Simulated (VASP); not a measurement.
# C (P6_3/mmc) in VASP: further runs, part 2 of 2

VASP 6.6.1. Earlier steps stand in the parts before.

### Step 4. Electric field gradients, PBEsol

This run uses another cell than the first one, of 6.96 Å³/atom.

INCAR reads:

```
PREC = Accurate ; ENCUT = 520
EDIFF = 1E-8 ; ISMEAR = -1
SIGMA = 0.03 ; LREAL = False
LASPH = True ; NELM = 120
ALGO = Normal ; ISIF = 2
LWAVE = False ; LCHARG = False
GGA = PS ; LEFG = True
NBANDS = 11 ; GGA_COMPAT = False
```

KPOINTS reads:

```
Automatic mesh
0
Gamma
  17 17 9
```

POSCAR reads:

```
C
1.0
    2.1302003983      0.0000000000      0.0000000000
   -1.0651001991      1.8448076601      0.0000000000
    0.0000000000      0.0000000000      3.5414822596
C
2
Direct
    0.3333333333      0.6666666667      0.2500000000
    0.6666666667      0.3333333333      0.7500000000
```

Potentials or basis: VASP PAW PBE potentials, release 64 (C).

The run is started by

```bash
$ cat potpaw_PBE.64/C/POTCAR > POTCAR
$ mpirun -np 1 vasp_std > vasp.out
```

OUTCAR:

```text
PREC = Accurate
   ENCUT = 520
   EDIFF = 1E-8
   ISMEAR = -1
   LREAL = False
   LASPH = True
   NELM = 120
   ISIF = 2
   GGA = PS

 ion  position               nearest neighbor table
   1  0.333  0.667  0.250-
   2  0.667  0.333  0.750-

  LATTYP: Found a hexagonal cell.
 ALAT       =     2.1302003983
 C/A-ratio  =     1.6625113123

  Lattice vectors:

 A1 = (   2.1302003983,   0.0000000000,   0.0000000000)
 A2 = (  -1.0651001991,   1.8448076601,   0.0000000000)
 A3 = (   0.0000000000,   0.0000000000,   3.5414822596)

Analysis of symmetry for initial positions (statically):
=====================================================================
 Subroutine PRICEL returns:
 Original cell was already a primitive cell.

 Routine SETGRP: Setting up the symmetry group for a
 hexagonal supercell.

 Subroutine GETGRP returns: Found 24 space group operations
 (whereof 12 operations were pure point group operations)
 out of a pool of 24 trial point group operations.

The static configuration has the point symmetry D_3d.
 The point group associated with its full space group is D_6h.

Analysis of symmetry for dynamics (positions and initial velocities):
=====================================================================
 Subroutine PRICEL returns:
 Original cell was already a primitive cell.

 Routine SETGRP: Setting up the symmetry group for a
 hexagonal supercell.

 Subroutine GETGRP returns: Found 24 space group operations
 (whereof 12 operations were pure point group operations)
 out of a pool of 24 trial point group operations.

The dynamic configuration has the point symmetry D_3d.
 The point group associated with its full space group is D_6h.

 Subroutine INISYM returns: Found 24 space group operations
 (whereof 12 operations are pure point group operations),
 and found     1 'primitive' translations

----------------------------------------------------------------------------------------

                                     Primitive cell

  volume of cell :      13.9174

  direct lattice vectors                    reciprocal lattice vectors
     2.130200398  0.000000000  0.000000000     0.469439401  0.271030965  0.000000000
    -1.065100199  1.844807660  0.000000000     0.000000000  0.542061930  0.000000000
     0.000000000  0.000000000  3.541482260     0.000000000  0.000000000  0.282367643

  length of vectors
     2.130200398  2.130200398  3.541482260     0.542061930  0.542061930  0.282367643

  position of ions in fractional coordinates (direct lattice)
     0.333333333  0.666666667  0.250000000
     0.666666667  0.333333333  0.750000000

  ion indices of the primitive-cell ions
   primitive index   ion index
                 1           1
                 2           2

----------------------------------------------------------------------------------------

 KPOINTS: Automatic mesh

Automatic generation of k-mesh.
[... 81 lines left out ...]
   ISMEAR =    -1;   SIGMA  =   0.03  broadening in eV -4-tet -1-fermi 0-gaus
   EFERMI_NEDOS =   21; number of points for ismear=-14 and -15
   IALGO  =     38    algorithm
   IMIX   =      4    mixing-type and parameters
     AMIX     =   0.40;   BMIX     =  1.00
     AMIX_MAG =   1.60;   BMIX_MAG =  1.00
  volume/ion in A,a.u.               =       6.96        46.96
  Fermi-wavevector in a.u.,A,eV,Ry     =   1.361192  2.572279 25.209456  1.852843
  Thomas-Fermi vector in A             =   2.487789
   LORBIT       =      0    0 simple, 1 ext, 2 COOP (PROOUT), +10 PAW based schemes
   GGA     = PS    functional components
   LHFCALC =     F    Hartree Fock is set to
   AEXX    =    0.0000 exact exchange contribution
   IVDW    =     0    specifies the selected vdW correction
   LEPSILON=     F    determine dielectric tensor
   LRPA    =     F    only Hartree local field effects (RPA)
 non-spin polarized calculation
  energy-cutoff  :      520.00
  volume of cell :       13.92
 maximum number of plane-waves:       386
 NGX is ok and might be reduce to    16

 number of electron       8.0000000 magnetization

 Free energy of the ion-electron system (eV)
  ---------------------------------------------------
  ext. energy  EPLUGINS =         0.00000000
  ---------------------------------------------------
  free energy    TOTEN  =       -10.55683194 eV

  energy without entropy =      -10.55540956  energy(sigma->0) =      -10.55612075

 E-fermi :   8.1580     XC(G=0): -13.0302

 val. band max:        8.1047599701   @ k =   0.2353   0.2353   0.4444
 cond. band min:       8.1714156658   @ k =   0.2941   0.2941   0.1111
 fundamental gap:      0.0666556957
 Fermi energy:         8.1580268211

 k-point     1 :       0.0000    0.0000    0.0000
  band No.  band energies     occupation
      1     -11.1825      2.00000
      2      -1.6610      2.00000
      3      -1.0167      2.00000
      4      15.0424      0.00000
      5      15.0424      0.00000
      6      16.4204      0.00000
      7      16.7399      0.00000
      8      16.7399      0.00000
      9      33.5738      0.00000
     10      36.9809      0.00000
     11      37.6710      0.00000
[... 309 lines left out ...]
 k-point    24 :       0.1765    0.1765    0.0000
  band No.  band energies     occupation
      1      -7.7424      2.00000
      2       1.2224      2.00000
      3       2.4215      2.00000
      4       7.4187      2.00000
      5       8.7343      0.00000
      6      13.1901      0.00000
      7      13.8414      0.00000
      8      14.3152      0.00000
      9      28.0595      0.00000
     10      30.3671      0.00000
     11      32.8840      0.00000

 [... further k-points ...]

------------------------ aborting loop because EDIFF is reached ----------------------------------------

  FORCE on cell =-STRESS in cart. coord.  units (eV):
  Direction    XX          YY          ZZ          XY          YZ          ZX
  --------------------------------------------------------------------------------------
  -------------------------------------------------------------------------------------
  Total       -0.6440141     -0.6440141     -0.6436663     -0.0000000      0.0000000      0.0000000
  in kB      -74.1394430    -74.1394430    -74.0994097     -0.0000000      0.0000000      0.0000000
  external PRESSURE =     -74.1260986 kB  Pullay stress =       0.0000000 kB

 VOLUME and BASIS-vectors are now :
 -----------------------------------------------------------------------------
  energy-cutoff  :      520.00
  volume of cell :       13.92
      direct lattice vectors                 reciprocal lattice vectors
     2.130200398  0.000000000  0.000000000     0.469439401  0.271030965  0.000000000
    -1.065100199  1.844807660  0.000000000     0.000000000  0.542061930  0.000000000
     0.000000000  0.000000000  3.541482260     0.000000000  0.000000000  0.282367643

 POSITION                                       TOTAL-FORCE (eV/Angst)
 -----------------------------------------------------------------------------------
     -0.00000      1.22987      0.88537         0.000000      0.000000      0.000000
      1.06510      0.61494      2.65611        -0.000000     -0.000000      0.000000
 -----------------------------------------------------------------------------------
    total drift:                               -0.000000      0.000000     -0.000000

  FREE ENERGIE OF THE ION-ELECTRON SYSTEM (eV)
  ---------------------------------------------------
  free  energy   TOTEN  =       -10.5568319397 eV

  energy  without entropy=      -10.5554095639  energy(sigma->0) =      -10.55612075

 Electric field gradients (V/A^2)
---------------------------------------------------------------------
 ion       V_xx      V_yy      V_zz      V_xy      V_xz      V_yz
---------------------------------------------------------------------
   1       0.665     0.665    -1.330    -0.000     0.000    -0.000
   2       0.665     0.665    -1.330    -0.000    -0.000     0.000
---------------------------------------------------------------------

 Electric field gradients after diagonalization (V/A^2)
 (convention: |V_zz| > |V_xx| > |V_yy|)
----------------------------------------------------------------------
 ion       V_xx      V_yy      V_zz     asymmetry (V_yy - V_xx)/ V_zz
----------------------------------------------------------------------
   1       0.665     0.665    -1.330       0.000
   2       0.665     0.665    -1.330       0.000
----------------------------------------------------------------------

           NMR quadrupolar parameters

 Cq : quadrupolar parameter    Cq=e*Q*V_zz/h
 eta: asymmetry parameters     (V_yy - V_xx)/ V_zz
 Q  : nuclear electric quadrupole moment in mb (millibarn)
----------------------------------------------------------------------
 ion       Cq(MHz)       eta       Q (mb)
----------------------------------------------------------------------
   1      -0.003       0.000       1.000
   2      -0.003       0.000       1.000
----------------------------------------------------------------------
```

OSZICAR:

```text
N       E                     dE             d eps       ncg     rms          rms(c)
DAV:   1     0.521286428758E+01    0.52129E+01   -0.43279E+03  3718   0.677E+02
DAV:   2    -0.101862171300E+02   -0.15399E+02   -0.14543E+02  5046   0.104E+02
DAV:   3    -0.105637363215E+02   -0.37752E+00   -0.37369E+00  4416   0.126E+01
DAV:   4    -0.105646204833E+02   -0.88416E-03   -0.88408E-03  4158   0.689E-01
DAV:   5    -0.105646214208E+02   -0.93750E-06   -0.93832E-06  4401   0.226E-02    0.144E+00
DAV:   6    -0.105585371365E+02    0.60843E-02   -0.44241E-03  4188   0.438E-01    0.806E-01
DAV:   7    -0.105568043706E+02    0.17328E-02   -0.59662E-03  4113   0.519E-01    0.587E-02
DAV:   8    -0.105568321100E+02   -0.27739E-04   -0.85331E-05  4356   0.758E-02    0.562E-03
DAV:   9    -0.105568320356E+02    0.74379E-07   -0.25078E-07  4227   0.423E-03    0.381E-03
DAV:  10    -0.105568319426E+02    0.93000E-07   -0.46840E-08  4350   0.182E-03    0.186E-04
DAV:  11    -0.105568319397E+02    0.28435E-08   -0.12511E-09  2598   0.271E-04
   1 F= -.10556832E+02 E0= -.10556121E+02  d E =-.142238E-02
```

Run time: 13 s. Hardware: 1 thread of Intel Xeon 8481C, shared host; peak memory 0.13 GiB.

Results:

```yaml
Free_energy: -10.5568 eV
Pressure: -7.4 GPa
Band_gap_on_the_k_mesh: zero (bands 4 and 5 overlap by 10.83 eV)
Largest_electric_field_gradient_by_atom: C -1.3 V/Å²
```

Electric field gradients, principal values (V/Å²):
| atom | least | middle | greatest (by size) |
| --- | --- | --- | --- |
| 1 C | 0.665 | 0.665 | -1.330 |
| 2 C | 0.665 | 0.665 | -1.330 |

Caveat: the cell stands under tension; without QUAD_EFG the Cq values of the log hold for a quadrupole moment of 1 mb, not for the nuclei; the PAW data sets were made with another functional, which shifts forces and pressure a little.

### Step 5. The runs side by side

| level | cell | cutoff (eV) | gap on the mesh (eV) | pressure (GPa) |
| --- | --- | --- | --- | --- |
| PBEsol | a = 2.158, b = 2.158, c = 3.588 Å, angles 90.0, 90.0, 120.0°, 2 atoms | 520 | none | -12.8 |
| r2SCAN | a = 2.130, b = 2.130, c = 3.541 Å, angles 90.0, 90.0, 120.0°, 2 atoms | 580 | none | 2.4 |
| PBEsol | a = 2.130, b = 2.130, c = 3.541 Å, angles 90.0, 90.0, 120.0°, 2 atoms | 520 | none | -7.4 |

Alike in all rows: task electric field gradients; potentials or basis VASP PAW PBE potentials, release 64 (C); no spin polarisation; k mesh 17 × 17 × 9; smearing fermi-dirac 0.03 eV.

Caveats: the PAW data sets were made with another functional, which shifts forces and pressure a little; the cell stands under tension (at least some runs).

Total energies depend on the potentials used, so only differences within one code and one set of settings carry meaning.

The gap in the log of VASP goes by the Fermi energy; the results here count the filled bands.